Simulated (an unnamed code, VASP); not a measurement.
BAs: VASP beside the unnamed code

```
B As
1.0
     1.45804    0.84180    4.56141
    -1.45804    0.84180    4.56141
     0.00000   -1.68360    4.56141
B As
1 1
Direct
  0.00000 0.00000 0.00000
  0.50000 0.50000 0.50000
```

Change from the starting cell: species swapped into the FeIr type (R-3m, No. 166).

Alike in both runs: task relaxation of cell and atoms; functional PBE; k mesh 6 × 6 × 6; occupations gaussian, width 0.1 eV; no spin polarisation.

```csv
,VASP,unnamed code
version,VASP 6.6.1,unnamed code
potentials or method,"VASP PAW PBE potentials, release 64 (B, As), cutoff 600 eV","scalar-relativistic, plane waves, PAW"
valence electrons in the cell,8,18
```

|  | VASP | unnamed code | unnamed code less VASP |
| --- | --- | --- | --- |
| gap on the k mesh at the Fermi level, each at its own relaxed structure (eV) | none | none | - |
| relaxed volume (Å³/atom) | 12.32 | 12.27 | -0.041 |
| relaxed length of the cell vector where the two differ most in proportion (Å) | 3.339 | 3.336 | -0.0032 |

A gap of «none» marks a metal or a gap that the smearing closes. VASP's potentials hold 8 valence electrons a cell and the unnamed code's 18, so a difference there can come from the potentials and not from the codes.

The k mesh is coarse, so the values compare programs but aren't converged. Noted on VASP's run: the volume moved by over 15 %.

How long it took:

- unnamed code: 7.8 s of wall time on 1 thread of an Intel Xeon 6975P-C (Granite Rapids), started by `dft run input.yaml --threads 1 --pin off --max-ram 2048MiB --backend cpu --events-out ev --progress --plain --runs-dir out`.

Each time is that of a single run on a host shared with other jobs, which can slow it. The unnamed code's time covers its whole relaxation, of 13 steps. The unnamed code was a development build. These times show the scale of the cost.
